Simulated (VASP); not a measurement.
Write the native input for VASP 6.6.1 that does the following.

* Task: single point
* Functional: PBE
* Potentials or basis: VASP PAW PBE potentials, release 64 (Ba_sv, Ti_sv, O_h)
* Cutoff: 1340 eV
* k mesh: 6 × 6 × 6
* Occupations: gaussian, width 0.05 eV
* Spin: no spin polarisation
* Dipole correction: no
* Further INCAR settings: ALGO = Normal; EDIFF = 1e-06; NBANDS = 28

The structure of BaTiO3 lies in POSCAR:

```
BaTiO3
1.0
    3.0224497968      1.7450122038      2.1143486673
   -3.0224497968      1.7450122038      2.1143486673
    0.0000000000     -3.4900244076      2.1143486673
Ba Ti O
1 1 3
Direct
    0.0049545205      0.0049545205      0.0049545205
    0.5191875227      0.5191875227      0.5191875227
    0.4883938465      0.4883938465      0.9777702638
    0.4883938465      0.9777702638      0.4883938465
    0.9777702638      0.4883938465      0.4883938465
```

This cell differs from its parent crystal: ratio of the length along z to the lengths across it x 0.85, volume and fractional coordinates fixed.

These files were run (other wordings do the same):

INCAR

```
SYSTEM = BaTiO3
PREC = Accurate ; ENCUT = 1340
EDIFF = 1E-6 ; ISMEAR = 0
SIGMA = 0.05 ; LREAL = .False.
LASPH = .True. ; NELM = 120
ALGO = Normal ; ISIF = 2
LWAVE = .False. ; LCHARG = .False.
GGA = PE ; NBANDS = 28
GGA_COMPAT = .False.
```

KPOINTS

```
Automatic mesh
0
Gamma
  6 6 6
  0 0 0
```

Potentials or basis: VASP PAW PBE potentials, release 64 (Ba_sv, Ti_sv, O_h).

Command:

```bash
$ cat potpaw_PBE.64/Ba_sv/POTCAR potpaw_PBE.64/Ti_sv/POTCAR potpaw_PBE.64/O_h/POTCAR > POTCAR
$ mpirun -np 1 vasp_std > vasp.out
```

Results of the run:

```json
{"Pressure": "1.4 GPa", "Largest force": "0.514 eV/Å", "Band gap on the k mesh": "1.95 eV (least direct gap 2.37 eV)"}
```

Caveat: the stress differs along the axes, from -10 to 25 GPa; spin-orbit coupling is left out, which moves the levels of the heavy elements.

It took 4 min on 1 thread of AMD EPYC 7R13 Processor (Zen 3) (shared host), peak memory 0.49 GiB.
